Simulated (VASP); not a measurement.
# AlRu (Pm-3m) in VASP: single point with PBEsol

Aim: the single point of AlRu with PBEsol.

Everything below comes from runs of VASP 6.6.1. Logs are shortened: lines on timing, memory, paths and dates and some standing lists are left out, and cuts for length are marked.

## (1) The cell of the first run

It takes space group Pm-3m (No. 221, cubic). The conventional cell has a = 2.976 Å, b = 2.976 Å, c = 2.976 Å, α = 90.00°, β = 90.00°, γ = 90.00°. Ru (site symmetry m-3m) has 8 Al at 2.58 Å and 6 Ru at 2.98 Å within 3.4 Å. Within 3.4 Å of Al (site symmetry m-3m) lie 8 Ru at 2.58 Å and 6 Al at 2.98 Å.

## (2) Single point, PBEsol

INCAR reads:

```
SYSTEM = AlRu
PREC = Accurate
ENCUT = 500
EDIFF = 1E-6
ISMEAR = 0
SIGMA = 0.1
LREAL = .False.
LASPH = .True.
NELM = 120
ALGO = Normal
ISIF = 2
LWAVE = .False.
LCHARG = .False.
GGA = PS
NBANDS = 16
GGA_COMPAT = .False.
```

KPOINTS reads:

```
Automatic mesh
0
Gamma
  14 14 14
  0 0 0
```

POSCAR reads:

```
AlRu
1.0
    2.9761986881      0.0000000000      0.0000000000
    0.0000000000      2.9761986881      0.0000000000
    0.0000000000      0.0000000000      2.9761986881
Ru Al
1 1
Direct
    0.0000000000      0.0000000000      0.0000000000
    0.5000000000      0.5000000000      0.5000000000
```

Potentials or basis: VASP PAW PBE potentials, release 64 (Ru_pv, Al).

Launch:

```bash
cat potpaw_PBE.64/Ru_pv/POTCAR potpaw_PBE.64/Al/POTCAR > POTCAR
mpirun -np 1 vasp_std > vasp.out
```

OUTCAR:

```text
SYSTEM = AlRu
   PREC = Accurate
   ENCUT = 500
   EDIFF = 1E-6
   ISMEAR = 0
   LREAL = .False.
   LASPH = .True.
   NELM = 120
   ISIF = 2
   GGA = PS

 ion  position               nearest neighbor table
   1  0.000  0.000  0.000-   2 2.58   2 2.58   2 2.58   2 2.58   2 2.58   2 2.58   2 2.58   2 2.58

   2  0.500  0.500  0.500-   1 2.58   1 2.58   1 2.58   1 2.58   1 2.58   1 2.58   1 2.58   1 2.58

  LATTYP: Found a simple cubic cell.
 ALAT       =     2.9761986881

  Lattice vectors:

 A1 = (   2.9761986881,   0.0000000000,   0.0000000000)
 A2 = (   0.0000000000,   2.9761986881,   0.0000000000)
 A3 = (   0.0000000000,   0.0000000000,   2.9761986881)

Analysis of symmetry for initial positions (statically):
=====================================================================
 Subroutine PRICEL returns:
 Original cell was already a primitive cell.

 Routine SETGRP: Setting up the symmetry group for a
 simple cubic supercell.

 Subroutine GETGRP returns: Found 48 space group operations
 (whereof 48 operations were pure point group operations)
 out of a pool of 48 trial point group operations.

The static configuration has the point symmetry O_h .

Analysis of symmetry for dynamics (positions and initial velocities):
=====================================================================
 Subroutine PRICEL returns:
 Original cell was already a primitive cell.

 Routine SETGRP: Setting up the symmetry group for a
 simple cubic supercell.

 Subroutine GETGRP returns: Found 48 space group operations
 (whereof 48 operations were pure point group operations)
 out of a pool of 48 trial point group operations.

The dynamic configuration has the point symmetry O_h .

 Subroutine INISYM returns: Found 48 space group operations
 (whereof 48 operations are pure point group operations),
 and found     1 'primitive' translations

----------------------------------------------------------------------------------------

                                     Primitive cell

  volume of cell :      26.3624

  direct lattice vectors                    reciprocal lattice vectors
     2.976198688  0.000000000  0.000000000     0.335999073  0.000000000  0.000000000
     0.000000000  2.976198688  0.000000000     0.000000000  0.335999073  0.000000000
     0.000000000  0.000000000  2.976198688     0.000000000  0.000000000  0.335999073

  length of vectors
     2.976198688  2.976198688  2.976198688     0.335999073  0.335999073  0.335999073

  position of ions in fractional coordinates (direct lattice)
     0.000000000  0.000000000  0.000000000
     0.500000000  0.500000000  0.500000000

  ion indices of the primitive-cell ions
   primitive index   ion index
                 1           1
                 2           2

----------------------------------------------------------------------------------------

 KPOINTS: Automatic mesh

Automatic generation of k-mesh.
 Grid dimensions read from file:
 generate k-points for:   14   14   14

 Generating k-lattice:

  Cartesian coordinates                     Fractional coordinates (reciprocal lattice)
     0.023999934  0.000000000  0.000000000     0.071428571  0.000000000  0.000000000
     0.000000000  0.023999934  0.000000000     0.000000000  0.071428571  0.000000000
     0.000000000  0.000000000  0.023999934     0.000000000  0.000000000  0.071428571

  Length of vectors
     0.023999934  0.023999934  0.023999934

  Shift w.r.t. Gamma in fractional coordinates (k-lattice)
     0.000000000  0.000000000  0.000000000

 Subroutine IBZKPT returns following result:
 ===========================================

 Found    120 irreducible k-points:

 Following reciprocal coordinates:
            Coordinates               Weight
  0.000000  0.000000  0.000000      1.000000
  0.071429  0.000000  0.000000      6.000000
  0.142857  0.000000  0.000000      6.000000
  0.214286  0.000000  0.000000      6.000000
  0.285714  0.000000  0.000000      6.000000
  0.357143  0.000000  0.000000      6.000000
[... 16 lines left out ...]
  0.285714  0.214286  0.000000     24.000000
  0.357143  0.214286  0.000000     24.000000
 [... further k-points ...]
   k-points           NKPTS =    120   k-points in BZ     NKDIM =    120   number of bands    NBANDS=     16
   number of dos      NEDOS =    301   number of ions     NIONS =      2
   total plane-waves  NPLWV =  13824
   dimension x,y,z NGX =    24 NGY =   24 NGZ =   24
   dimension x,y,z NGXF=    48 NGYF=   48 NGZF=   48
   ions per type =               1   1
   NGX,Y,Z   is equivalent  to a cutoff of  13.41, 13.41, 13.41 a.u.
   NGXF,Y,Z  is equivalent  to a cutoff of  26.81, 26.81, 26.81 a.u.
 SYSTEM =  AlRu
   PREC   = accura    normal or accurate (medium, high low for compatibility)
   ISTART =      0    job   : 0-new  1-cont  2-samecut
   ICHARG =      2    charge: 1-file 2-atom 10-const
   ISPIN  =      1    spin polarized calculation?
   LNONCOLLINEAR =      F non collinear calculations
   LSORBIT =      F    spin-orbit coupling
   LASPH  =      T    aspherical Exc in radial PAW
   ENCUT  =  500.0 eV  36.75 Ry    6.06 a.u.   5.43  5.43  5.43*2*pi/ulx,y,z
   NELM   =    120;   NELMIN=  2; NELMDL= -5     # of ELM steps
   EDIFF  = 0.1E-05   stopping-criterion for ELM
   LREAL  =      F    real-space projection
   EDIFFG = 0.1E-04   stopping-criterion for IOM
   NSW    =      0    number of steps for IOM
   IBRION =     -1    ionic relax: 0-MD 1-quasi-New 2-CG
   NFREE  =      0    steps in history (QN), initial steepest desc. (CG)
   ISIF   =      2    stress and relaxation
   ISYM   =      2    0-nonsym 1-usesym 2-fastsym
   POTIM  = 0.5000    time-step for ionic-motion
   TEBEG  =    0.0;   TEEND  =   0.0 temperature during run
   PSTRESS=    0.0 pullay stress
   NELECT =      17.0000    total number of electrons
   NUPDOWN=      -1.0000    fix difference up-down
   EMIN   =  10.00;   EMAX   =-10.00  energy-range for DOS
   EFERMI =   0.00;   METHOD = LEGACY
   ISMEAR =     0;   SIGMA  =   0.10  broadening in eV -4-tet -1-fermi 0-gaus
   EFERMI_NEDOS =   21; number of points for ismear=-14 and -15
   IALGO  =     38    algorithm
   IMIX   =      4    mixing-type and parameters
     AMIX     =   0.40;   BMIX     =  1.00
     AMIX_MAG =   1.60;   BMIX_MAG =  1.00
  volume/ion in A,a.u.               =      13.18        88.95
  Fermi-wavevector in a.u.,A,eV,Ry     =   1.414368  2.672769 27.217612  2.000438
  Thomas-Fermi vector in A             =   2.535918
   LORBIT       =      0    0 simple, 1 ext, 2 COOP (PROOUT), +10 PAW based schemes
   GGA     = PS    functional components
   LHFCALC =     F    Hartree Fock is set to
   AEXX    =    0.0000 exact exchange contribution
   IVDW    =     0    specifies the selected vdW correction
   LEPSILON=     F    determine dielectric tensor
   LRPA    =     F    only Hartree local field effects (RPA)
 non-spin polarized calculation
 Gauss-broadening in eV      SIGMA  =   0.10
  energy-cutoff  :      500.00
  volume of cell :       26.36
 maximum number of plane-waves:       691
 NGX is ok and might be reduce to    24

 number of electron      16.9999996 magnetization

 Free energy of the ion-electron system (eV)
  ---------------------------------------------------
  ext. energy  EPLUGINS =         0.00000000
  ---------------------------------------------------
  free energy    TOTEN  =       -15.51836285 eV

  energy without entropy =      -15.50908577  energy(sigma->0) =      -15.51372431

 E-fermi :  10.8149     XC(G=0): -12.7670

 val. band max:       10.8060041431   @ k =   0.5000   0.2857   0.1429
 cond. band min:      10.8260538132   @ k =   0.1429   0.0714   0.0714
 fundamental gap:      0.0200496701
 Fermi energy:        10.8148830814

 k-point     1 :       0.0000    0.0000    0.0000
  band No.  band energies     occupation
      1     -30.8979      2.00000
      2     -30.8979      2.00000
      3     -30.8979      2.00000
      4       1.0414      2.00000
      5       7.1420      2.00000
      6       7.1420      2.00000
[... 8 lines left out ...]
     15      22.8147      0.00000
     16      26.1909      0.00000

 k-point     2 :       0.0714    0.0000    0.0000
  band No.  band energies     occupation
      1     -30.9092      2.00000
      2     -30.8970      2.00000
      3     -30.8970      2.00000
      4       1.1411      2.00000
      5       7.1772      2.00000
      6       7.1785      2.00000
[... 8 lines left out ...]
     15      22.8154      0.00000
     16      26.4985      0.00000

 k-point     3 :       0.1429    0.0000    0.0000
  band No.  band energies     occupation
      1     -30.9405      2.00000
      2     -30.8944      2.00000
      3     -30.8944      2.00000
      4       1.4353      2.00000
      5       7.2599      2.00000
      6       7.2784      2.00000
[... 8 lines left out ...]
     15      23.0021      0.00000
     16      27.4671      0.00000

 k-point     4 :       0.2143    0.0000    0.0000
  band No.  band energies     occupation
      1     -30.9856      2.00000
      2     -30.8905      2.00000
      3     -30.8905      2.00000
      4       1.9103      2.00000
      5       7.2980      2.00000
      6       7.4314      2.00000
[... 8 lines left out ...]
     15      23.5540      0.00000
     16      28.0993      0.00000

 k-point     5 :       0.2857    0.0000    0.0000
  band No.  band energies     occupation
      1     -31.0353      2.00000
      2     -30.8863      2.00000
      3     -30.8863      2.00000
      4       2.5444      2.00000
      5       7.1523      2.00000
      6       7.6119      2.00000
[... 8 lines left out ...]
     15      23.9147      0.00000
     16      26.7929      0.00000

 k-point     6 :       0.3571    0.0000    0.0000
  band No.  band energies     occupation
      1     -31.0797      2.00000
      2     -30.8824      2.00000
      3     -30.8824      2.00000
      4       3.3087      2.00000
      5       6.7094      2.00000
      6       7.7858      2.00000
[... 8 lines left out ...]
     15      24.1258      0.00000
     16      25.5235      0.00000

 k-point     7 :       0.4286    0.0000    0.0000
  band No.  band energies     occupation
      1     -31.1103      2.00000
      2     -30.8798      2.00000
      3     -30.8798      2.00000
      4       4.1606      2.00000
      5       5.9984      2.00000
      6       7.9134      2.00000
[... 8 lines left out ...]
     15      24.2119      0.00000
     16      24.3879      0.00000

 k-point     8 :       0.5000    0.0000    0.0000
  band No.  band energies     occupation
      1     -31.1212      2.00000
      2     -30.8789      2.00000
      3     -30.8789      2.00000
      4       4.8779      2.00000
      5       5.3148      2.00000
      6       7.9606      2.00000
[... 8 lines left out ...]
     15      23.7762      0.00000
     16      23.7762      0.00000

 k-point     9 :       0.0714    0.0714    0.0000
  band No.  band energies     occupation
      1     -30.9087      2.00000
      2     -30.9077      2.00000
      3     -30.8961      2.00000
      4       1.2400      2.00000
      5       7.2114      2.00000
      6       7.2176      2.00000
[... 8 lines left out ...]
     15      22.8156      0.00000
     16      26.7789      0.00000
[... 172 lines left out ...]
 k-point    19 :       0.3571    0.1429    0.0000
  band No.  band energies     occupation
      1     -31.0747      2.00000
      2     -30.9235      2.00000
      3     -30.8788      2.00000
      4       3.6065      2.00000
      5       6.7784      2.00000
      6       7.9665      2.00000
[... 8 lines left out ...]
     15      24.0958      0.00000
     16      25.3432      0.00000

 k-point    20 :       0.4286    0.1429    0.0000
  band No.  band energies     occupation
      1     -31.1051      2.00000
      2     -30.9206      2.00000
      3     -30.8762      2.00000
      4       4.4148      2.00000
      5       6.0765      2.00000
      6       8.1182      2.00000
[... 8 lines left out ...]
     15      22.9420      0.00000
     16      24.2039      0.00000

 k-point    21 :       0.5000    0.1429    0.0000
  band No.  band energies     occupation
      1     -31.1159      2.00000
      2     -30.9196      2.00000
      3     -30.8752      2.00000
      4       5.2169      2.00000
      5       5.3024      2.00000
      6       8.1801      2.00000
[... 8 lines left out ...]
     15      22.8699      0.00000
     16      23.3157      0.00000

 k-point    22 :       0.2143    0.2143    0.0000
  band No.  band energies     occupation
      1     -30.9793      2.00000
      2     -30.9742      2.00000
      3     -30.8831      2.00000
      4       2.7049      2.00000
      5       7.4332      2.00000
      6       7.8007      2.00000
[... 8 lines left out ...]
     15      25.5176      0.00000
     16      25.7723      0.00000

 k-point    23 :       0.2857    0.2143    0.0000
  band No.  band energies     occupation
      1     -31.0257      2.00000
      2     -30.9715      2.00000
      3     -30.8788      2.00000
      4       3.2689      2.00000
      5       7.2518      2.00000
      6       8.0056      2.00000
[... 8 lines left out ...]
     15      24.6526      0.00000
     16      26.2412      0.00000

 k-point    24 :       0.3571    0.2143    0.0000
  band No.  band energies     occupation
      1     -31.0694      2.00000
      2     -30.9670      2.00000
      3     -30.8749      2.00000
      4       3.9273      2.00000
      5       6.8158      2.00000
      6       8.1990      2.00000
[... 8 lines left out ...]
     15      23.5220      0.00000
     16      25.2865      0.00000

 [... further k-points ...]

------------------------ aborting loop because EDIFF is reached ----------------------------------------

  FORCE on cell =-STRESS in cart. coord.  units (eV):
  Direction    XX          YY          ZZ          XY          YZ          ZX
  --------------------------------------------------------------------------------------
  -------------------------------------------------------------------------------------
  Total        0.0182063      0.0182063      0.0182063      0.0000000     -0.0000000      0.0000000
  in kB        1.1064875      1.1064875      1.1064875      0.0000000     -0.0000000      0.0000000
  external PRESSURE =       1.1064875 kB  Pullay stress =       0.0000000 kB

 VOLUME and BASIS-vectors are now :
 -----------------------------------------------------------------------------
  energy-cutoff  :      500.00
  volume of cell :       26.36
      direct lattice vectors                 reciprocal lattice vectors
     2.976198688  0.000000000  0.000000000     0.335999073  0.000000000  0.000000000
     0.000000000  2.976198688  0.000000000     0.000000000  0.335999073  0.000000000
     0.000000000  0.000000000  2.976198688     0.000000000  0.000000000  0.335999073

 POSITION                                       TOTAL-FORCE (eV/Angst)
 -----------------------------------------------------------------------------------
      0.00000      0.00000      0.00000         0.000000      0.000000      0.000000
      1.48810      1.48810      1.48810         0.000000      0.000000      0.000000
 -----------------------------------------------------------------------------------
    total drift:                                0.000000      0.000000      0.000000

  FREE ENERGIE OF THE ION-ELECTRON SYSTEM (eV)
  ---------------------------------------------------
  free  energy   TOTEN  =       -15.5183628526 eV

  energy  without entropy=      -15.5090857695  energy(sigma->0) =      -15.51372431
```

It took 24 s on 1 thread of Intel Xeon 8481C, shared host; peak memory 0.17 GiB.

Results:

| Quantity | Value |
| --- | --- |
| Free energy | -15.5184 eV |
| Pressure | 0.1 GPa |
| Band gap on the k mesh | zero (an odd number of electrons rules out a gap without spin polarisation) |

Levels at points of the mesh, in eV from the Fermi level:
| k point | band 7 | band 8 | band 9 | band 10 | band 11 | band 12 |
| --- | --- | --- | --- | --- | --- | --- |
| (0.00, 0.00, 0.00) | 0.20 | 0.20 | 0.20 | 6.15 | 6.15 | 6.15 |
| (0.50, 0.00, 0.00) | -1.63 | -1.63 | 0.46 | 2.34 | 7.44 | 11.08 |
| (0.50, 0.50, 0.00) | -1.38 | -1.19 | -1.19 | 1.57 | 5.38 | 6.44 |
| (0.50, 0.50, 0.50) | 1.67 | 1.67 | 2.70 | 4.14 | 4.14 | 4.14 |

Caveat: the PAW data sets were made with another functional, which shifts forces and pressure a little.

The gap in the log of VASP goes by the Fermi energy; the results here count the filled bands.